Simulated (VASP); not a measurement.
# CdTe in VASP: a series of runs

CdTe is run at these levels: LDA; tasks: single point.

Everything below comes from runs of VASP 6.6.1. Logs are shortened: lines on timing, memory, paths and dates and some standing lists are left out, and cuts for length are marked.

**1. The cell of the first run**

Symmetry: F-43m, No. 216, cubic system. The conventional cell has a = 6.481 Å, b = 6.481 Å, c = 6.481 Å, α = 90.00°, β = 90.00°, γ = 90.00°. Within 3.7 Å of Cd (site symmetry -43m) lie 4 Te at 2.81 Å. Te (site symmetry -43m) has 4 Cd at 2.81 Å within 3.7 Å.

**2. Single point, LDA, non-collinear spin, zero start, spin-orbit coupling**

INCAR

```
PREC = Accurate
ENCUT = 520
EDIFF = 1E-6
ISMEAR = 0
SIGMA = 0.01
LREAL = False
LASPH = True
NELM = 150
ALGO = Normal
ISIF = 2
LWAVE = False
LCHARG = True
MAGMOM = 0 0 0 0 0 0
LORBIT = 11
LSORBIT = True
GGA_COMPAT = False
LORBMOM = True
GGA = CA
LVHAR = True
NBANDS = 30
```

KPOINTS

```
regular mesh
0
Gamma
  8 8 8
```

POSCAR

```
CdTe
1.0
    0.0000000000      3.2405000000      3.2405000000
    3.2405000000      0.0000000000      3.2405000000
    3.2405000000      3.2405000000      0.0000000000
Cd Te
1 1
Direct
    0.0000000000      0.0000000000      0.0000000000
    0.2500000000      0.2500000000      0.2500000000
```

Potentials or basis: VASP PAW LDA potentials, release 64 (Cd, Te).

Command:

```console
$ cat potpaw_LDA.64/Cd/POTCAR potpaw_LDA.64/Te/POTCAR > POTCAR
$ mpirun -np 1 vasp_ncl > vasp.out
```

OUTCAR:

```text
PREC = Accurate
   ENCUT = 520
   EDIFF = 1E-6
   ISMEAR = 0
   LREAL = False
   LASPH = True
   NELM = 150
   ISIF = 2
   LORBIT = 11
   LSORBIT = True
   GGA = CA

 ion  position               nearest neighbor table
   1  0.000  0.000  0.000-   2 2.81   2 2.81   2 2.81   2 2.81
   2  0.250  0.250  0.250-   1 2.81   1 2.81   1 2.81   1 2.81

  LATTYP: Found a face centered cubic cell.
 ALAT       =     6.4810000000

  Lattice vectors:

 A1 = (   0.0000000000,   3.2405000000,   3.2405000000)
 A2 = (   3.2405000000,   0.0000000000,   3.2405000000)
 A3 = (   3.2405000000,   3.2405000000,   0.0000000000)

Analysis of symmetry for initial positions (statically):
=====================================================================
 Subroutine PRICEL returns:
 Original cell was already a primitive cell.

 Routine SETGRP: Setting up the symmetry group for a
 face centered cubic supercell.

 Subroutine GETGRP returns: Found 24 space group operations
 (whereof 24 operations were pure point group operations)
 out of a pool of 48 trial point group operations.

The static configuration has the point symmetry T_d .

Analysis of symmetry for dynamics (positions and initial velocities):
=====================================================================
 Subroutine PRICEL returns:
 Original cell was already a primitive cell.

 Routine SETGRP: Setting up the symmetry group for a
 face centered cubic supercell.

 Subroutine GETGRP returns: Found 24 space group operations
 (whereof 24 operations were pure point group operations)
 out of a pool of 48 trial point group operations.

The dynamic configuration has the point symmetry T_d .

Analysis of structural, dynamic, and magnetic symmetry:
=====================================================================
 Subroutine PRICEL returns:
 Original cell was already a primitive cell.

 Routine SETGRP: Setting up the symmetry group for a
 face centered cubic supercell.

 Subroutine GETGRP returns: Found 24 space group operations
 (whereof 24 operations were pure point group operations)
 out of a pool of 48 trial point group operations.

The overall configuration has the point symmetry T_d .

 Subroutine INISYM returns: Found 24 space group operations
 (whereof 24 operations are pure point group operations),
 and found     1 'primitive' translations

----------------------------------------------------------------------------------------

                                     Primitive cell

  volume of cell :      68.0559

  direct lattice vectors                    reciprocal lattice vectors
     0.000000000  3.240500000  3.240500000    -0.154297176  0.154297176  0.154297176
     3.240500000  0.000000000  3.240500000     0.154297176 -0.154297176  0.154297176
     3.240500000  3.240500000  0.000000000     0.154297176  0.154297176 -0.154297176

  length of vectors
     4.582759049  4.582759049  4.582759049     0.267250549  0.267250549  0.267250549

  position of ions in fractional coordinates (direct lattice)
     0.000000000  0.000000000  0.000000000
     0.250000000  0.250000000  0.250000000

  ion indices of the primitive-cell ions
   primitive index   ion index
                 1           1
                 2           2

----------------------------------------------------------------------------------------

 KPOINTS: regular mesh

Automatic generation of k-mesh.
 Grid dimensions read from file:
 generate k-points for:    8    8    8

 Generating k-lattice:

  Cartesian coordinates                     Fractional coordinates (reciprocal lattice)
    -0.019287147  0.019287147  0.019287147     0.125000000  0.000000000  0.000000000
     0.019287147 -0.019287147  0.019287147     0.000000000  0.125000000  0.000000000
     0.019287147  0.019287147 -0.019287147     0.000000000  0.000000000  0.125000000

  Length of vectors
     0.033406319  0.033406319  0.033406319

  Shift w.r.t. Gamma in fractional coordinates (k-lattice)
     0.000000000  0.000000000  0.000000000

 Subroutine IBZKPT returns following result:
 ===========================================

 Found     43 irreducible k-points:

 Following reciprocal coordinates:
            Coordinates               Weight
  0.000000  0.000000  0.000000      1.000000
  0.125000  0.000000  0.000000      4.000000
 -0.125000  0.000000  0.000000      4.000000
  0.250000  0.000000  0.000000      4.000000
 -0.250000  0.000000  0.000000      4.000000
  0.375000  0.000000  0.000000      4.000000
[... 16 lines left out ...]
 -0.375000 -0.250000  0.000000     12.000000
  0.500000  0.250000  0.000000     12.000000
[... 25 lines left out ...]
   ISIF   =      2    stress and relaxation
   ISYM   =      2    0-nonsym 1-usesym 2-fastsym
   POTIM  = 0.5000    time-step for ionic-motion
   TEBEG  =    0.0;   TEEND  =   0.0 temperature during run
   PSTRESS=    0.0 pullay stress
   NELECT =      18.0000    total number of electrons
   NUPDOWN=      -1.0000    fix difference up-down
   EMIN   =  10.00;   EMAX   =-10.00  energy-range for DOS
   EFERMI =   0.00;   METHOD = LEGACY
   ISMEAR =     0;   SIGMA  =   0.01  broadening in eV -4-tet -1-fermi 0-gaus
   EFERMI_NEDOS =   21; number of points for ismear=-14 and -15
   IALGO  =     38    algorithm
   IMIX   =      4    mixing-type and parameters
     AMIX     =   0.40;   BMIX     =  1.00
     AMIX_MAG =   1.60;   BMIX_MAG =  1.00
  volume/ion in A,a.u.               =      34.03       229.63
  Fermi-wavevector in a.u.,A,eV,Ry     =   1.050857  1.985832 15.024921  1.104301
  Thomas-Fermi vector in A             =   2.185877
   LORBIT       =     11    0 simple, 1 ext, 2 COOP (PROOUT), +10 PAW based schemes
   GGA     = CA    functional components
   LHFCALC =     F    Hartree Fock is set to
   AEXX    =    0.0000 exact exchange contribution
   IVDW    =     0    specifies the selected vdW correction
   LEPSILON=     F    determine dielectric tensor
   LRPA    =     F    only Hartree local field effects (RPA)
 Gauss-broadening in eV      SIGMA  =   0.01
  energy-cutoff  :      520.00
  volume of cell :       68.06
 maximum number of plane-waves:      3710
 NGX is ok and might be reduce to    36
   NGX = 17   NGY = 17   NGZ = 17

 number of electron      17.9999996 magnetization      -0.0000000     -0.0000000     -0.0000000

 number of electron      17.9999996 magnetization       0.0000000      0.0000000      0.0000000

 number of electron      17.9999996 magnetization      -0.0000000      0.0000000      0.0000000

 number of electron      17.9999996 magnetization      -0.0000000      0.0000000     -0.0000000

 Free energy of the ion-electron system (eV)
  ---------------------------------------------------
  ext. energy  EPLUGINS =         0.00000000
  ---------------------------------------------------
  free energy    TOTEN  =        -6.17756465 eV

  energy without entropy =       -6.17756465  energy(sigma->0) =       -6.17756465

 E-fermi :   2.5475     XC(G=0):  -8.9470

 val. band max:        2.4345059314   @ k =   0.0000   0.0000   0.0000
 cond. band min:       2.7098624324   @ k =   0.0000   0.0000   0.0000
 fundamental gap:      0.2753565010
 Fermi energy:         2.5474961350

 k-point     1 :       0.0000    0.0000    0.0000
  band No.  band energies     occupation
      1      -9.0790      1.00000
      2      -9.0790      1.00000
      3      -6.4475      1.00000
      4      -6.4475      1.00000
      5      -6.4475      1.00000
      6      -6.4475      1.00000
[... 781 lines left out ...]
     29      12.5697      0.00000
     30      12.5853      0.00000

 [... further k-points ...]

------------------------ aborting loop because EDIFF is reached ----------------------------------------

  FORCE on cell =-STRESS in cart. coord.  units (eV):
  Direction    XX          YY          ZZ          XY          YZ          ZX
  --------------------------------------------------------------------------------------
  -------------------------------------------------------------------------------------
  Total       -0.4886475     -0.4886475     -0.4886475      0.0000000      0.0000000      0.0000000
  in kB      -11.5037707    -11.5037707    -11.5037707      0.0000000      0.0000000      0.0000000
  external PRESSURE =     -11.5037707 kB  Pullay stress =       0.0000000 kB

 VOLUME and BASIS-vectors are now :
 -----------------------------------------------------------------------------
  energy-cutoff  :      520.00
  volume of cell :       68.06
      direct lattice vectors                 reciprocal lattice vectors
     0.000000000  3.240500000  3.240500000    -0.154297176  0.154297176  0.154297176
     3.240500000  0.000000000  3.240500000     0.154297176 -0.154297176  0.154297176
     3.240500000  3.240500000  0.000000000     0.154297176  0.154297176 -0.154297176

 POSITION                                       TOTAL-FORCE (eV/Angst)
 -----------------------------------------------------------------------------------
      0.00000      0.00000      0.00000        -0.000000      0.000000      0.000000
      1.62025      1.62025      1.62025         0.000000     -0.000000     -0.000000
 -----------------------------------------------------------------------------------
    total drift:                                0.000000      0.000000      0.000000

  FREE ENERGIE OF THE ION-ELECTRON SYSTEM (eV)
  ---------------------------------------------------
  free  energy   TOTEN  =        -6.1775646516 eV

  energy  without entropy=       -6.1775646516  energy(sigma->0) =       -6.17756465

 orbital moment (x)

 # of ion     p       d       tot
 ----------------------------------------
  1        -0.000   0.000   0.000
  2        -0.000   0.000  -0.000
 ----------------------------------------
           -0.000   0.000   0.000

 orbital moment (y)

 # of ion     p       d       tot
 ----------------------------------------
  1         0.000  -0.000  -0.000
  2         0.000  -0.000   0.000
 ----------------------------------------
            0.000  -0.000  -0.000

 orbital moment (z)

 # of ion     p       d       tot
 ----------------------------------------
  1         0.000   0.000   0.000
  2         0.000   0.000   0.000
 ----------------------------------------
            0.000   0.000   0.000

 Spin-Orbit-Coupling matrix elements

 Ion:    1  E_soc:     -0.0640983
 l=   1
     0.0000000    -0.0034108    -0.0034108
    -0.0034108     0.0000000    -0.0034108
    -0.0034108    -0.0034108     0.0000000
 l=   2
     0.0000000    -0.0014560     0.0000000    -0.0014560    -0.0058163
    -0.0014560     0.0000000    -0.0043622    -0.0014560    -0.0014541
     0.0000000    -0.0043622     0.0000000    -0.0043622     0.0000000
    -0.0014560    -0.0014560    -0.0043622     0.0000000    -0.0014541
    -0.0058163    -0.0014541     0.0000000    -0.0014541     0.0000000
 l=   3
     0.0000000     0.0000000     0.0000000     0.0000000     0.0000000     0.0000000     0.0000000
     0.0000000     0.0000000     0.0000000     0.0000000     0.0000000     0.0000000     0.0000000
     0.0000000     0.0000000     0.0000000     0.0000000     0.0000000     0.0000000     0.0000000
     0.0000000     0.0000000     0.0000000     0.0000000     0.0000000     0.0000000     0.0000000
     0.0000000     0.0000000     0.0000000     0.0000000     0.0000000     0.0000000     0.0000000
     0.0000000     0.0000000     0.0000000     0.0000000     0.0000000     0.0000000     0.0000000
     0.0000000     0.0000000     0.0000000     0.0000000     0.0000000     0.0000000     0.0000000

 Ion:    2  E_soc:     -0.2058067
 l=   1
     0.0000000    -0.0342140    -0.0342140
    -0.0342140     0.0000000    -0.0342140
    -0.0342140    -0.0342140     0.0000000
 l=   2
     0.0000000    -0.0000344     0.0000000    -0.0000344    -0.0000528
    -0.0000344     0.0000000    -0.0000396    -0.0000344    -0.0000132
     0.0000000    -0.0000396     0.0000000    -0.0000396     0.0000000
    -0.0000344    -0.0000344    -0.0000396     0.0000000    -0.0000132
    -0.0000528    -0.0000132     0.0000000    -0.0000132     0.0000000
 l=   3
     0.0000000     0.0000000     0.0000000     0.0000000     0.0000000     0.0000000     0.0000000
     0.0000000     0.0000000     0.0000000     0.0000000     0.0000000     0.0000000     0.0000000
     0.0000000     0.0000000     0.0000000     0.0000000     0.0000000     0.0000000     0.0000000
     0.0000000     0.0000000     0.0000000     0.0000000     0.0000000     0.0000000     0.0000000
     0.0000000     0.0000000     0.0000000     0.0000000     0.0000000     0.0000000     0.0000000
     0.0000000     0.0000000     0.0000000     0.0000000     0.0000000     0.0000000     0.0000000
     0.0000000     0.0000000     0.0000000     0.0000000     0.0000000     0.0000000     0.0000000

 total charge

# of ion       s       p       d       tot
------------------------------------------
    1        0.485   0.321   9.521  10.328
    2        1.359   2.046   0.023   3.428
--------------------------------------------------
tot          1.844   2.368   9.544  13.756

 magnetization (x)

# of ion       s       p       d       tot
------------------------------------------
    1       -0.000  -0.000  -0.000  -0.000
    2       -0.000   0.000   0.000   0.000
--------------------------------------------------
tot         -0.000  -0.000  -0.000  -0.000

 magnetization (y)

# of ion       s       p       d       tot
------------------------------------------
    1        0.000   0.000  -0.000  -0.000
    2        0.000   0.000   0.000   0.000
--------------------------------------------------
tot          0.000   0.000  -0.000   0.000

 magnetization (z)

# of ion       s       p       d       tot
------------------------------------------
    1        0.000   0.000  -0.000   0.000
    2       -0.000   0.000  -0.000  -0.000
--------------------------------------------------
tot          0.000   0.000  -0.000   0.000
```

Wall time 2 min (1 thread of Intel Xeon 6975P-C (Granite Rapids), shared host); peak memory 0.36 GiB.

What came out:

* Free energy: -6.1776 eV
* Pressure: -1.2 GPa
* Net moment: 0.00 μB per cell
* Valence electrons inside the program's atomic spheres: Cd 10.33; Te 3.43

Moments on the atoms (μB; x, y, z):
```
Cd  0.00 0.00 0.00
Te  0.00 0.00 0.00
```

**3. Single point, LDA, non-collinear spin, zero start, spin-orbit coupling**

INCAR

```
SYSTEM = CdTe
ALGO = Normal
EDIFF = 1E-6
ENCUT = 520
GGA_COMPAT = .False.
ISIF = 2
ISMEAR = 0
LASPH = .True.
LCHARG = .False.
LORBIT = 11
LORBMOM = .True.
LREAL = .False.
LSORBIT = .True.
LWAVE = .False.
MAGMOM = 0 0 0 0 0 0
NBANDS = 30
NELM = 150
PREC = Accurate
SIGMA = 0.01
```

KPOINTS

```
k-points
0
Gamma
  8 8 8
  0 0 0
```

POSCAR

```
CdTe
1.0
   -0.0162025000      3.2323987500      3.2323987500
    3.2323987500     -0.0162025000      3.2323987500
    3.2323987500      3.2323987500     -0.0162025000
Cd Te
1 1
Direct
    0.0000000000      0.0000000000      0.0000000000
    0.2500000000      0.2500000000      0.2500000000
```

Potentials or basis: VASP PAW LDA potentials, release 64 (Cd, Te).

Command:

```console
$ cat potpaw_LDA.64/Cd/POTCAR potpaw_LDA.64/Te/POTCAR > POTCAR
$ mpirun -np 1 vasp_ncl > vasp.out
```

It took 5.8 min on 1 thread of Intel Xeon 6975P-C (Granite Rapids), shared host; peak memory 0.52 GiB.

It converged, with:

* Free energy: -6.1770 eV
* Pressure: -1.1 GPa
* Largest force: 0.049 eV/Å
* Net moment: 0.00 μB per cell
* Valence electrons inside the program's atomic spheres: Cd 10.33; Te 3.43

Forces in eV/Å, atoms in the order of the input:
```
Cd  -0.028 -0.028 -0.028
Te   0.028  0.028  0.028
```

Stress tensor (GPa, compression positive):
```
-1.15  0.19  0.19
 0.19 -1.15  0.19
 0.19  0.19 -1.15
```

Moments on the atoms (μB; x, y, z):
```
Cd  0.00 0.00 0.00
Te  0.00 0.00 0.00
```
